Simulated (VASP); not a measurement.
# Fe (P6_3/mmc) in VASP: notebook

The runs below take Fe through electric field gradients, with PBE.

Everything below comes from runs of VASP 6.6.1. Logs are shortened: lines on timing, memory, paths and dates and some standing lists are left out, and cuts for length are marked.

## 1. The cell of the first run

The structure is hexagonal, space group P6_3/mmc (No. 194). The conventional cell has a = 2.434 Å, b = 2.434 Å, c = 3.842 Å, α = 90.00°, β = 90.00°, γ = 120.00°. Within 3.1 Å of Fe (site symmetry -6m2) lie 12 Fe at 2.38 to 2.43 Å.

## 2. Electric field gradients, PBE

INCAR

```
  PREC = Accurate
  ENCUT = 520
  EDIFF = 1E-8
  ISMEAR = -1
  SIGMA = 0.08
  LREAL = False
  LASPH = True
  NELM = 80
  ALGO = Normal
  ISIF = 2
  LWAVE = False
  LCHARG = False
  GGA = PE
  LEFG = True
  NBANDS = 15
```

KPOINTS

```
Automatic mesh
0
Gamma
  17 17 10
```

POSCAR

```
Fe
1.0
    2.4341575853      0.0000000000      0.0000000000
   -1.2170787927      2.1080423057      0.0000000000
    0.0000000000      0.0000000000      3.8419344700
Fe
2
Direct
    0.3333333333      0.6666666667      0.2500000000
    0.6666666667      0.3333333333      0.7500000000
```

Potentials or basis: VASP PAW PBE potentials, release 64 (Fe).

Run with:

```sh
$ cat potpaw_PBE.64/Fe/POTCAR > POTCAR
$ mpirun -np 1 vasp_std > vasp.out
```

OUTCAR:

```text
PREC = Accurate
   ENCUT = 520
   EDIFF = 1E-8
   ISMEAR = -1
   LREAL = False
   LASPH = True
   NELM = 80
   ISIF = 2
   GGA = PE

 ion  position               nearest neighbor table
   1  0.333  0.667  0.250-   2 2.38   2 2.38   2 2.38   2 2.38   2 2.38   2 2.38
   2  0.667  0.333  0.750-   1 2.38   1 2.38   1 2.38   1 2.38   1 2.38   1 2.38

  LATTYP: Found a hexagonal cell.
 ALAT       =     2.4341575853
 C/A-ratio  =     1.5783425417

  Lattice vectors:

 A1 = (   2.4341575853,   0.0000000000,   0.0000000000)
 A2 = (  -1.2170787927,   2.1080423057,   0.0000000000)
 A3 = (   0.0000000000,   0.0000000000,   3.8419344700)

Analysis of symmetry for initial positions (statically):
=====================================================================
 Subroutine PRICEL returns:
 Original cell was already a primitive cell.

 Routine SETGRP: Setting up the symmetry group for a
 hexagonal supercell.

 Subroutine GETGRP returns: Found 24 space group operations
 (whereof 12 operations were pure point group operations)
 out of a pool of 24 trial point group operations.

The static configuration has the point symmetry D_3d.
 The point group associated with its full space group is D_6h.

Analysis of symmetry for dynamics (positions and initial velocities):
=====================================================================
 Subroutine PRICEL returns:
 Original cell was already a primitive cell.

 Routine SETGRP: Setting up the symmetry group for a
 hexagonal supercell.

 Subroutine GETGRP returns: Found 24 space group operations
 (whereof 12 operations were pure point group operations)
 out of a pool of 24 trial point group operations.

The dynamic configuration has the point symmetry D_3d.
 The point group associated with its full space group is D_6h.

 Subroutine INISYM returns: Found 24 space group operations
 (whereof 12 operations are pure point group operations),
 and found     1 'primitive' translations

----------------------------------------------------------------------------------------

                                     Primitive cell

  volume of cell :      19.7141

  direct lattice vectors                    reciprocal lattice vectors
     2.434157585  0.000000000  0.000000000     0.410819746  0.237186891  0.000000000
    -1.217078793  2.108042306  0.000000000     0.000000000  0.474373781  0.000000000
     0.000000000  0.000000000  3.841934470     0.000000000  0.000000000  0.260285543

  length of vectors
     2.434157585  2.434157585  3.841934470     0.474373781  0.474373781  0.260285543

  position of ions in fractional coordinates (direct lattice)
     0.333333333  0.666666667  0.250000000
     0.666666667  0.333333333  0.750000000

  ion indices of the primitive-cell ions
   primitive index   ion index
                 1           1
                 2           2

----------------------------------------------------------------------------------------

 KPOINTS: Automatic mesh

Automatic generation of k-mesh.
 Grid dimensions read from file:
 generate k-points for:   17   17   10

 Generating k-lattice:

  Cartesian coordinates                     Fractional coordinates (reciprocal lattice)
     0.024165867  0.013952170  0.000000000     0.058823529  0.000000000  0.000000000
     0.000000000  0.027904340  0.000000000     0.000000000  0.058823529  0.000000000
     0.000000000  0.000000000  0.026028554     0.000000000  0.000000000  0.100000000

  Length of vectors
     0.027904340  0.027904340  0.026028554

  Shift w.r.t. Gamma in fractional coordinates (k-lattice)
     0.000000000  0.000000000  0.000000000

 Subroutine IBZKPT returns following result:
 ===========================================

 Found    198 irreducible k-points:

 Following reciprocal coordinates:
            Coordinates               Weight
  0.000000  0.000000  0.000000      1.000000
  0.058824  0.000000  0.000000      6.000000
  0.117647  0.000000  0.000000      6.000000
  0.176471  0.000000  0.000000      6.000000
  0.235294  0.000000  0.000000      6.000000
  0.294118  0.000000  0.000000      6.000000
[... 16 lines left out ...]
  0.411765  0.117647  0.000000     12.000000
  0.176471  0.176471  0.000000      6.000000
 [... further k-points ...]
   k-points           NKPTS =    198   k-points in BZ     NKDIM =    198   number of bands    NBANDS=     15
   number of dos      NEDOS =    301   number of ions     NIONS =      2
   total plane-waves  NPLWV =   9720
   dimension x,y,z NGX =    18 NGY =   18 NGZ =   30
   dimension x,y,z NGXF=    36 NGYF=   36 NGZF=   60
   ions per type =               2
   NGX,Y,Z   is equivalent  to a cutoff of  12.29, 12.29, 12.98 a.u.
   NGXF,Y,Z  is equivalent  to a cutoff of  24.59, 24.59, 25.96 a.u.
 SYSTEM =  unknown system
   PREC   = accura    normal or accurate (medium, high low for compatibility)
   ISTART =      0    job   : 0-new  1-cont  2-samecut
   ICHARG =      2    charge: 1-file 2-atom 10-const
   ISPIN  =      1    spin polarized calculation?
   LNONCOLLINEAR =      F non collinear calculations
   LSORBIT =      F    spin-orbit coupling
   LASPH  =      T    aspherical Exc in radial PAW
   ENCUT  =  520.0 eV  38.22 Ry    6.18 a.u.   4.53  4.53  7.14*2*pi/ulx,y,z
   NELM   =     80;   NELMIN=  2; NELMDL= -5     # of ELM steps
   EDIFF  = 0.1E-07   stopping-criterion for ELM
   LREAL  =      F    real-space projection
   EDIFFG = 0.1E-06   stopping-criterion for IOM
   NSW    =      0    number of steps for IOM
   IBRION =     -1    ionic relax: 0-MD 1-quasi-New 2-CG
   NFREE  =      0    steps in history (QN), initial steepest desc. (CG)
   ISIF   =      2    stress and relaxation
   ISYM   =      2    0-nonsym 1-usesym 2-fastsym
   POTIM  = 0.5000    time-step for ionic-motion
   TEBEG  =    0.0;   TEEND  =   0.0 temperature during run
   PSTRESS=    0.0 pullay stress
   NELECT =      16.0000    total number of electrons
   NUPDOWN=      -1.0000    fix difference up-down
   EMIN   =  10.00;   EMAX   =-10.00  energy-range for DOS
   EFERMI =   0.00;   METHOD = LEGACY
   ISMEAR =    -1;   SIGMA  =   0.08  broadening in eV -4-tet -1-fermi 0-gaus
   EFERMI_NEDOS =   21; number of points for ismear=-14 and -15
   IALGO  =     38    algorithm
   IMIX   =      4    mixing-type and parameters
     AMIX     =   0.40;   BMIX     =  1.00
     AMIX_MAG =   1.60;   BMIX_MAG =  1.00
  volume/ion in A,a.u.               =       9.86        66.52
  Fermi-wavevector in a.u.,A,eV,Ry     =   1.527058  2.885721 31.727505  2.331906
  Thomas-Fermi vector in A             =   2.635006
   LORBIT       =      0    0 simple, 1 ext, 2 COOP (PROOUT), +10 PAW based schemes
   GGA     = PE    functional components
   LHFCALC =     F    Hartree Fock is set to
   AEXX    =    0.0000 exact exchange contribution
   IVDW    =     0    specifies the selected vdW correction
   LEPSILON=     F    determine dielectric tensor
   LRPA    =     F    only Hartree local field effects (RPA)
 non-spin polarized calculation
  energy-cutoff  :      520.00
  volume of cell :       19.71
 maximum number of plane-waves:       548
 NGX is ok and might be reduce to    18
   NGX =  9   NGY =  9   NGZ = 15

 number of electron      16.0000009 magnetization

 Free energy of the ion-electron system (eV)
  ---------------------------------------------------
  ext. energy  EPLUGINS =         0.00000000
  ---------------------------------------------------
  free energy    TOTEN  =       -16.31413234 eV

  energy without entropy =      -16.26064582  energy(sigma->0) =      -16.28738908

 E-fermi :   7.2950     XC(G=0): -13.9873

 val. band max:        7.2924032442   @ k =   0.2941   0.0000   0.2000
 cond. band min:       7.2961642287   @ k =   0.2941   0.0000   0.0000
 fundamental gap:      0.0037609846
 Fermi energy:         7.2950319496

 k-point     1 :       0.0000    0.0000    0.0000
  band No.  band energies     occupation
      1      -1.8175      2.00000
      2       2.1594      2.00000
      3       5.5579      2.00000
      4       5.5579      2.00000
      5       5.7069      2.00000
      6       6.0508      2.00000
      7       6.0508      2.00000
      8       6.3994      1.99997
      9       6.3994      1.99997
     10       7.8680      0.00155
     11       8.0379      0.00019
     12       8.0379      0.00019
     13      16.4330      0.00000
     14      29.4365      0.00000
     15      33.2224      0.00000

 k-point     2 :       0.0588    0.0000    0.0000
  band No.  band energies     occupation
      1      -1.6852      2.00000
      2       2.2462      2.00000
      3       5.3678      2.00000
      4       5.6337      2.00000
      5       5.8666      2.00000
      6       6.0128      2.00000
      7       6.1171      2.00000
      8       6.3053      1.99999
      9       6.3465      1.99999
     10       6.9887      1.95748
     11       8.0639      0.00013
     12       9.0851      0.00000
     13      16.4386      0.00000
     14      28.9574      0.00000
     15      31.7043      0.00000

 k-point     3 :       0.1176    0.0000    0.0000
  band No.  band energies     occupation
      1      -1.2965      2.00000
      2       2.4856      2.00000
      3       5.0780      2.00000
      4       5.7874      2.00000
      5       5.8551      2.00000
      6       5.8834      2.00000
      7       6.1183      2.00000
      8       6.2044      2.00000
      9       6.3098      1.99999
     10       6.4980      1.99991
     11       8.1290      0.00006
     12      10.3187      0.00000
     13      16.4595      0.00000
     14      27.2100      0.00000
     15      30.5024      0.00000
[... 343 lines left out ...]
 k-point    23 :       0.4118    0.1176    0.0000
  band No.  band energies     occupation
      1       2.7834      2.00000
      2       2.9231      2.00000
      3       3.0055      2.00000
      4       4.7845      2.00000
      5       5.1637      2.00000
      6       5.6407      2.00000
      7       6.2161      2.00000
      8       8.0912      0.00010
      9       8.2139      0.00002
     10       8.3427      0.00000
     11      10.3476      0.00000
     12      12.9568      0.00000
     13      19.1772      0.00000
     14      19.8330      0.00000
     15      20.7842      0.00000

 k-point    24 :       0.1765    0.1765    0.0000
  band No.  band energies     occupation
      1       1.2536      2.00000
      2       3.4792      2.00000
      3       3.8152      2.00000
      4       3.9997      2.00000
      5       5.3093      2.00000
      6       5.7247      2.00000
      7       6.1283      2.00000
      8       6.8072      1.99551
      9       7.4071      0.39540
     10       7.9589      0.00050
     11       8.2631      0.00001
     12      14.8570      0.00000
     13      16.8457      0.00000
     14      21.0219      0.00000
     15      21.8416      0.00000

 [... further k-points ...]

------------------------ aborting loop because EDIFF is reached ----------------------------------------

  FORCE on cell =-STRESS in cart. coord.  units (eV):
  Direction    XX          YY          ZZ          XY          YZ          ZX
  --------------------------------------------------------------------------------------
  -------------------------------------------------------------------------------------
  Total        1.1992295      1.1992295      1.3394486     -0.0000000      0.0000000     -0.0000000
  in kB       97.4619077     97.4619077    108.8575792     -0.0000000      0.0000000     -0.0000000
  external PRESSURE =     101.2604649 kB  Pullay stress =       0.0000000 kB

 VOLUME and BASIS-vectors are now :
 -----------------------------------------------------------------------------
  energy-cutoff  :      520.00
  volume of cell :       19.71
      direct lattice vectors                 reciprocal lattice vectors
     2.434157585  0.000000000  0.000000000     0.410819746  0.237186891  0.000000000
    -1.217078793  2.108042306  0.000000000     0.000000000  0.474373781  0.000000000
     0.000000000  0.000000000  3.841934470     0.000000000  0.000000000  0.260285543

 POSITION                                       TOTAL-FORCE (eV/Angst)
 -----------------------------------------------------------------------------------
     -0.00000      1.40536      0.96048         0.000000      0.000000      0.000000
      1.21708      0.70268      2.88145        -0.000000     -0.000000      0.000000
 -----------------------------------------------------------------------------------
    total drift:                                0.000000     -0.000000     -0.000000

  FREE ENERGIE OF THE ION-ELECTRON SYSTEM (eV)
  ---------------------------------------------------
  free  energy   TOTEN  =       -16.3141323375 eV

  energy  without entropy=      -16.2606458235  energy(sigma->0) =      -16.28738908

 Electric field gradients (V/A^2)
---------------------------------------------------------------------
 ion       V_xx      V_yy      V_zz      V_xy      V_xz      V_yz
---------------------------------------------------------------------
   1       3.913     3.913    -7.826     0.000     0.000    -0.000
   2       3.913     3.913    -7.826     0.000    -0.000     0.000
---------------------------------------------------------------------

 Electric field gradients after diagonalization (V/A^2)
 (convention: |V_zz| > |V_xx| > |V_yy|)
----------------------------------------------------------------------
 ion       V_xx      V_yy      V_zz     asymmetry (V_yy - V_xx)/ V_zz
----------------------------------------------------------------------
   1       3.913     3.913    -7.826       0.000
   2       3.913     3.913    -7.826       0.000
----------------------------------------------------------------------

           NMR quadrupolar parameters

 Cq : quadrupolar parameter    Cq=e*Q*V_zz/h
 eta: asymmetry parameters     (V_yy - V_xx)/ V_zz
 Q  : nuclear electric quadrupole moment in mb (millibarn)
----------------------------------------------------------------------
 ion       Cq(MHz)       eta       Q (mb)
----------------------------------------------------------------------
   1      -0.019       0.000       1.000
   2      -0.019       0.000       1.000
----------------------------------------------------------------------
```

It took 37 s on 1 thread of Intel Xeon Platinum 8488C (Sapphire Rapids), shared host; peak memory 0.16 GiB.

Results:

```yaml
Free_energy: -16.3141 eV
Pressure: 10.1 GPa
Band_gap_on_the_k_mesh: zero (band 8 reaches 8.17 eV, above the bottom of band 9 at 6.26 eV)
```

Electric field gradients, principal values (V/Å²):
```csv
atom,least,middle,greatest (by size)
1 Fe,3.913,3.913,-7.826
2 Fe,3.913,3.913,-7.826
```

Caveat: without QUAD_EFG the Cq values of the log hold for a quadrupole moment of 1 mb, not for the nuclei; the run has no spin polarisation. Spin polarisation is off, so any magnetic state and its effect on volume and gap are missing.

(Continued in part 2 of 3.)
